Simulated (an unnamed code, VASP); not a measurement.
## PbO: VASP beside the unnamed code

```
Pb O
1.0
     3.99000    0.00000    0.00000
     0.00000    3.99000    0.00000
     0.00000    0.00000    5.01000
Pb O
2 2
Cartesian
  1.9950 0.0000 3.8076
  0.0000 1.9950 1.2024
  1.9950 1.9950 0.0000
  0.0000 0.0000 0.0000
```

Alike in both runs: functional r2SCANh; k mesh 4 × 4 × 3; occupations fermi-dirac, width 0.05 eV; no spin polarisation.

```csv
,VASP,unnamed code
version,VASP 6.6.1,unnamed code
potentials or method,"VASP PAW PBE potentials, release 64 (Pb_d, O)",unnamed-code PAW
plane-wave cutoff (eV),580,500
valence electrons in the cell,40,40
task,single point,band structure
```

The unnamed code gave:

* gap on the k mesh at the Fermi level (eV): 1.95
* least direct gap on the mesh (eV): 3.19
* pressure (GPa): -1.3
* traceless stress, the component that is largest in VASP (GPa): -0.06
* rms of the force components (eV/Å): 0.239

Q: Estimate VASP's values.

A: gap on the k mesh at the Fermi level (eV): 1.97; least direct gap on the mesh (eV): 3.19; pressure (GPa): -0.9; traceless stress, the component that is largest in VASP (GPa): -0.15; rms of the force components (eV/Å): 0.197.

VASP's potentials were made for PBE, not for r2SCANh. Atom by atom the forces differ by 0.042 eV/Å (rms over components). With one functional, cell and mesh, what is left measures potentials, basis and numerics.

Neither program's run includes spin-orbit coupling.

How long it took:

|  | VASP | unnamed code |
| --- | --- | --- |
| wall time | not given | 10 min |
| run on | 1 core | 2 threads |
| processor | Intel Xeon Platinum 8488C (Sapphire Rapids) | Intel Xeon at 2.5 GHz (Skylake/Cascade Lake) |
| launch command | `mpirun -np 1 vasp_std > vasp.out` | `dft run input.yaml --threads 2 --pin off --max-ram 5632MiB --backend cpu --events-out ev --progress --plain --runs-dir out` |

Each run was timed once on a host shared with other jobs, which can slow it. A run may also have computed things that aren't shown. The unnamed code was a development build. These times show the scale of the cost.
